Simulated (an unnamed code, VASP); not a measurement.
**In2Sb in VASP and in the unnamed code**

```
In Sb
1.0
     5.41546    0.00000    0.00000
    -2.70773    4.68993    0.00000
     0.00000    0.00000    6.64074
In Sb
4 2
Direct
  0.66667 0.33333 0.25000
  0.33333 0.66667 0.75000
  0.00000 0.00000 0.50000
  0.00000 0.00000 0.00000
  0.66667 0.33333 0.75000
  0.33333 0.66667 0.25000
```

Change from the starting cell: strain +0.000 along x and y, +0.030 along z, atoms carried along.

Alike in both runs: task single point; functional r2SCAN; k mesh 12 × 12 × 8; occupations gaussian, width 0.15 eV; no spin polarisation.

```csv
,VASP,unnamed code
version,VASP 6.6.1,unnamed code
potentials or method,"VASP PAW PBE potentials, release 64 (In_d, Sb)","scalar-relativistic, plane waves, PAW"
plane-wave cutoff (eV),550,500
valence electrons in the cell,62,82
```

The unnamed code gave:

```
gap on the k mesh at the Fermi level (eV)                     : none
pressure (GPa)                                                : -1.1
traceless stress, the component that is largest in VASP (GPa) : -0.98
```

Task: What did VASP give for the same quantities?

Result: gap on the k mesh at the Fermi level (eV): none; pressure (GPa): -1.1; traceless stress, the component that is largest in VASP (GPa): -0.99.

VASP's potentials were made for PBE, not for r2SCAN. A gap of «none» marks a metal or a gap that the smearing closes. The functional is the same, so the differences come from potentials, cutoffs and numerics. VASP's potentials hold 62 valence electrons a cell and the unnamed code's 82, so a difference there can come from the potentials and not from the codes.

Spin-orbit coupling is off throughout.

Cost of the runs:

|  | VASP | unnamed code |
| --- | --- | --- |
| wall time | not given | 29 s |
| run on | 1 core | 2 threads |
| processor | virtual AMD Turin | AMD EPYC 7R43 (Zen 3) |
| launch command | `mpirun -np 1 vasp_std > vasp.out` | `dft run input.yaml --threads 2 --pin off --max-ram 5120MiB --backend cpu --events-out ev --progress --plain --runs-dir out` |

Each run was timed once on a shared host, so it is rough. A time includes anything else that the run computed. The unnamed code was a development build. These times show the scale of the cost.
